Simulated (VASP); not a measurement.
# CO2 (Pbca) in VASP: a series of runs, part 2 of 3

VASP 6.6.1.

## (3) Single point, PBE (21.49 Å³/atom)

This run uses another cell than the first one, of 21.49 Å³/atom.

INCAR

```
ALGO = Normal
EDIFF = 1E-6
ENCUT = 520
GGA = PE
ISIF = 2
ISMEAR = 0
LASPH = True
LCHARG = False
LREAL = False
LWAVE = False
NBANDS = 44
NELM = 100
PREC = Accurate
SIGMA = 0.05
```

KPOINTS

```
k-points
0
Gamma
  4 4 4
```

POSCAR

```
CO2
1.0
    6.2134049999      0.0000000000      0.0000000000
    0.0000000000      6.2134049999      0.0000000000
    0.0000000000      0.0000000000      6.6794103749
C O
4 8
Direct
    0.0000000000      0.0000000000      0.0000000000
    0.5000000000      0.0000000000      0.5000000000
    0.5000000000      0.5000000000      0.0000000000
    0.0000000000      0.5000000000      0.5000000000
    0.1114834447      0.1114834447      0.1114834447
    0.3885165553      0.8885165553      0.6114834447
    0.6114834447      0.3885165553      0.8885165553
    0.8885165553      0.6114834447      0.3885165553
    0.8885165553      0.8885165553      0.8885165553
    0.6114834447      0.1114834447      0.3885165553
    0.3885165553      0.6114834447      0.1114834447
    0.1114834447      0.3885165553      0.6114834447
```

Potentials or basis: VASP PAW PBE potentials, release 64 (C, O).

Launch:

```
$ cat potpaw_PBE.64/C/POTCAR potpaw_PBE.64/O/POTCAR > POTCAR
$ mpirun -np 1 vasp_std > vasp.out
```

Wall time 5 min (1 thread of Intel Xeon 6975P-C (Granite Rapids), shared host); peak memory 0.44 GiB.

Results (log left out):

```yaml
Free_energy: -91.1840 eV
Pressure: -9.7 GPa
Largest_force: 4.592 eV/Å
Band_gap_on_the_k_mesh: 6.11 eV
```

Forces in eV/Å, atoms in the order of the input:
```
C    0.000  0.000  0.000
C    0.000  0.000  0.000
C    0.000  0.000  0.000
C    0.000  0.000  0.000
O   -2.585 -2.579 -2.784
O    2.585  2.579 -2.784
O   -2.585  2.579  2.784
O    2.585 -2.579  2.784
O    2.585  2.579  2.784
O   -2.585 -2.579  2.784
O    2.585 -2.579 -2.784
O   -2.585  2.579 -2.784
```

Stress tensor (GPa, compression positive):
```
 -9.18   0.00   0.00
  0.00  -9.16   0.00
  0.00   0.00 -10.69
```

Levels at points of the mesh, in eV from the valence-band top:
| k point | band 29 | band 30 | band 31 | band 32 | band 33 | band 34 | band 35 | band 36 |
| --- | --- | --- | --- | --- | --- | --- | --- | --- |
| (0.00, 0.00, 0.00) | -0.11 | -0.10 | -0.07 | 0.00 | 6.11 | 7.20 | 7.25 | 7.28 |
| (0.50, 0.00, 0.00) | -0.16 | -0.16 | -0.08 | -0.08 | 7.25 | 7.25 | 7.29 | 7.29 |
| (0.00, 0.50, 0.00) | -0.15 | -0.15 | -0.07 | -0.07 | 7.20 | 7.20 | 7.30 | 7.30 |
| (0.50, 0.50, 0.00) | -0.15 | -0.15 | -0.15 | -0.15 | 7.21 | 7.21 | 7.21 | 7.21 |
| (0.00, 0.00, 0.50) | -0.17 | -0.17 | -0.05 | -0.05 | 7.15 | 7.15 | 7.21 | 7.21 |
| (0.50, 0.00, 0.50) | -0.14 | -0.14 | -0.14 | -0.14 | 7.23 | 7.23 | 7.23 | 7.23 |
| (0.00, 0.50, 0.50) | -0.15 | -0.15 | -0.15 | -0.15 | 7.22 | 7.22 | 7.22 | 7.22 |
| (0.50, 0.50, 0.50) | -0.14 | -0.14 | -0.14 | -0.14 | 7.22 | 7.22 | 7.22 | 7.22 |

Caveat: the cell stands under tension; this functional lacks dispersion, which holds the molecules together, so the pressure and a relaxed volume are unreliable; forces of over 1 eV/Å act on the atoms, so gaps and moduli don't describe the material at rest. A k mesh can miss the band edges.

## (4) Single point, PBE (20.90 Å³/atom)

This run uses another cell than the first one, of 20.90 Å³/atom.

INCAR

```
SYSTEM = CO2
  ALGO = Normal
  EDIFF = 1E-6
  ENCUT = 520
  GGA = PE
  ISIF = 2
  ISMEAR = 0
  LASPH = .True.
  LCHARG = .True.
  LELF = .True.
  LREAL = .False.
  LVHAR = .True.
  LWAVE = .False.
  NBANDS = 44
  NELM = 100
  PREC = Accurate
  SIGMA = 0.05
```

KPOINTS

```
k-points
0
Gamma
  4 4 4
  0 0 0
```

POSCAR, as its differences from that of step 3:

```diff
@@ -2,5 +2,5 @@
 1.0
-    6.2134049999      0.0000000000      0.0000000000
-    0.0000000000      6.2134049999      0.0000000000
-    0.0000000000      0.0000000000      6.6794103749
+    6.4081454338      0.0000000000      0.0000000000
+    0.0000000000      6.4081454338      0.0000000000
+    0.0000000000      0.0000000000      6.1063217839
 C O
```

Potentials or basis: VASP PAW PBE potentials, release 64 (C, O).

Launch:

```
$ cat potpaw_PBE.64/C/POTCAR potpaw_PBE.64/O/POTCAR > POTCAR
$ mpirun -np 1 vasp_std > vasp.out
```

OUTCAR:

```text
SYSTEM = CO2
   EDIFF = 1E-6
   ENCUT = 520
   GGA = PE
   ISIF = 2
   ISMEAR = 0
   LASPH = .True.
   LREAL = .False.
   NELM = 100
   PREC = Accurate

 ion  position               nearest neighbor table
   1  0.000  0.000  0.000-   5 1.22   9 1.22
   2  0.500  0.000  0.500-   6 1.22  10 1.22
   3  0.500  0.500  0.000-   7 1.22  11 1.22
   4  0.000  0.500  0.500-   8 1.22  12 1.22
   5  0.111  0.111  0.111-   1 1.22
   6  0.389  0.889  0.611-   2 1.22
   7  0.611  0.389  0.889-   3 1.22
   8  0.889  0.611  0.389-   4 1.22
[... 1356 lines left out ...]
  external PRESSURE =     -80.2575611 kB  Pullay stress =       0.0000000 kB

 VOLUME and BASIS-vectors are now :
 -----------------------------------------------------------------------------
  energy-cutoff  :      520.00
  volume of cell :      250.75
      direct lattice vectors                 reciprocal lattice vectors
     6.408145434  0.000000000  0.000000000     0.156051390  0.000000000  0.000000000
     0.000000000  6.408145434  0.000000000     0.000000000  0.156051390  0.000000000
     0.000000000  0.000000000  6.106321784     0.000000000  0.000000000  0.163764707

 POSITION                                       TOTAL-FORCE (eV/Angst)
 -----------------------------------------------------------------------------------
      0.00000      0.00000      0.00000        -0.000000     -0.000000      0.000000
      3.20407      0.00000      3.05316        -0.000000     -0.000000      0.000000
      3.20407      3.20407      0.00000        -0.000000     -0.000000      0.000000
      0.00000      3.20407      3.05316        -0.000000     -0.000000      0.000000
      0.71440      0.71440      0.68075        -2.180951     -2.184708     -2.072958
      2.48967      5.69374      3.73391         2.180951      2.184708     -2.072958
      3.91847      2.48967      5.42557        -2.180951      2.184708      2.072958
      5.69374      3.91847      2.37241         2.180951     -2.184708      2.072958
      5.69374      5.69374      5.42557         2.180951      2.184708      2.072958
      3.91847      0.71440      2.37241        -2.180951     -2.184708      2.072958
      2.48967      3.91847      0.68075         2.180951     -2.184708     -2.072958
      0.71440      2.48967      3.73391        -2.180951      2.184708     -2.072958
 -----------------------------------------------------------------------------------
    total drift:                                0.000000      0.000000      0.000000

  FREE ENERGIE OF THE ION-ELECTRON SYSTEM (eV)
  ---------------------------------------------------
  free  energy   TOTEN  =       -91.6014258313 eV

  energy  without entropy=      -91.6014258313  energy(sigma->0) =      -91.60142583
```

stdout:

```text
POSCAR found type information on POSCAR C O
 POSCAR found :  2 types and      12 ions
 scaLAPACK will be used
 LDA part: xc-table for (Slater+PW92), standard interpolation
 POSCAR, INCAR and KPOINTS ok, starting setup
 FFT: planning ... GRIDC
 FFT: planning ... GRID_SOFT
 FFT: planning ... GRID
 WAVECAR not read
 entering main loop
```

Run time: 3.2 min. Hardware: 1 thread of Oxide Virtual Turin-like, shared host; peak memory 0.4 GiB.

What came out:

```
Free energy            : -91.6014 eV
Pressure               : -8.0 GPa
Largest force          : 3.718 eV/Å
Band gap on the k mesh : 6.21 eV
```

Forces on the atoms (eV/Å):
```
C    0.000  0.000  0.000
C    0.000  0.000  0.000
C    0.000  0.000  0.000
C    0.000  0.000  0.000
O   -2.181 -2.185 -2.073
O    2.181  2.185 -2.073
O   -2.181  2.185  2.073
O    2.181 -2.185  2.073
O    2.181  2.185  2.073
O   -2.181 -2.185  2.073
O    2.181 -2.185 -2.073
O   -2.181  2.185 -2.073
```

Levels at points of the mesh, in eV from the valence-band top:
```tsv
k point	band 28	band 29	band 30	band 31	band 32	band 33	band 34	band 35	band 36	band 37
(0.00, 0.00, 0.00)	-0.12	-0.11	-0.11	-0.05	0.00	6.21	7.41	7.42	7.46	7.52
(0.50, 0.00, 0.00)	-0.18	-0.16	-0.16	-0.05	-0.05	7.35	7.35	7.38	7.38	7.56
(0.00, 0.50, 0.00)	-0.18	-0.16	-0.16	-0.06	-0.06	7.34	7.34	7.42	7.42	7.53
(0.50, 0.50, 0.00)	-0.17	-0.16	-0.16	-0.16	-0.16	7.40	7.40	7.40	7.40	7.74
(0.00, 0.00, 0.50)	-0.17	-0.15	-0.15	-0.07	-0.07	7.41	7.41	7.45	7.45	7.56
(0.50, 0.00, 0.50)	-0.17	-0.15	-0.15	-0.15	-0.15	7.39	7.39	7.39	7.39	7.76
(0.00, 0.50, 0.50)	-0.18	-0.14	-0.14	-0.14	-0.14	7.40	7.40	7.40	7.40	7.75
(0.50, 0.50, 0.50)	-0.19	-0.15	-0.15	-0.15	-0.15	7.40	7.40	7.40	7.40	7.86
```

Caveat: the cell stands under tension; this functional lacks dispersion, which holds the molecules together, so the pressure and a relaxed volume are unreliable; forces of over 1 eV/Å act on the atoms, so gaps and moduli don't describe the material at rest. A k mesh can miss the band edges.

(Part 2 of 3 ends here.)
